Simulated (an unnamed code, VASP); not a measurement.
In15GaO24: VASP beside the unnamed code

```xyz
40
Lattice="-5.1011 5.1164 5.1164 5.1164 -5.1011 5.1164 5.1164 5.1164 -5.1011" Properties=species:S:1:pos:R:3 pbc="T T T"
Ga    2.5658    2.5658    2.5658
In   -2.5505    2.5582    2.5582
In    2.5582   -2.5505    2.5582
In    2.5582    2.5582   -2.5505
In    4.7393    0.0423    2.5922
In    0.3374   -0.0099    7.6740
In    2.5922    4.7393    0.0423
In    7.6740    0.3374   -0.0099
In    0.0423    2.5922    4.7393
In   -0.0099    7.6740    0.3374
In    0.3924    5.0894    2.5395
In    4.7943    5.1416   -2.5423
In    2.5395    0.3924    5.0894
In   -2.5423    4.7943    5.1416
In    5.0894    2.5395    0.3924
In    5.1416   -2.5423    4.7943
O     3.9139    1.6952    3.8657
O     6.2749    3.5467    3.9375
O    -1.0985    3.5726    6.3189
O     1.1251    1.5980    6.3075
O     3.8657    3.9139    1.6952
O     3.9375    6.2749    3.5467
O     6.3189   -1.0985    3.5726
O     6.3075    1.1251    1.5980
O     1.6952    3.8657    3.9139
O     3.5467    3.9375    6.2749
O     3.5726    6.3189   -1.0985
O     1.5980    6.3075    1.1251
O     1.2178    3.4365    1.2659
O    -1.1432    1.5850    1.1942
O     6.2302    1.5591   -1.1872
O     4.0066    3.5337   -1.1758
O     1.2659    1.2178    3.4365
O     1.1942   -1.1432    1.5850
O    -1.1872    6.2302    1.5591
O    -1.1758    4.0066    3.5337
O     3.4365    1.2659    1.2178
O     1.5850    1.1942   -1.1432
O     1.5591   -1.1872    6.2302
O     3.5337   -1.1758    4.0066
```

Alike in both runs: functional PBE; k mesh 2 × 2 × 2; no spin polarisation.

The unnamed code relaxed the structure, and its values are those at the end. VASP's run is a single point on that final structure, the one shown.

|  | VASP | unnamed code |
| --- | --- | --- |
| version | VASP 6.6.1 | unnamed code |
| potentials or method | VASP PAW PBE potentials, release 64 (Ga_d, In_d, O) | scalar-relativistic, plane waves, PAW |
| plane-wave cutoff (eV) | 520 | 420 |
| occupations | gaussian, width 0.01 eV | fixed |
| valence electrons in the cell | 352 | 352 |

```csv
,VASP,unnamed code,unnamed code less VASP
gap on the k mesh at the Fermi level (eV),0.97,0.98,+0.008
least direct gap on the mesh (eV),0.97,0.98,+0.009
pressure (GPa),0.4,0.0,-0.40
rms of the force components (eV/Å),0.006,0.001,-0.0047
```

The k mesh is coarse, so the values compare programs but aren't converged.

Run times:

|  | VASP | unnamed code |
| --- | --- | --- |
| wall time | not given | 52 s |
| run on | 1 core | 8 threads |
| processor | Intel Xeon Platinum 8175M (Skylake/Cascade Lake) | AMD EPYC 7R43 (Zen 3) |
| launch command | `mpirun -np 1 vasp_std > vasp.out` | `dft run input.yaml --threads 8 --pin off --max-ram 24576MiB --backend cpu --events-out ev --progress --plain --runs-dir out` |

Each time is that of a single run on a host shared with other jobs, which can slow it. The unnamed code's time covers its whole relaxation, of 8 steps. The unnamed code was a development build. These times show the scale of the cost.
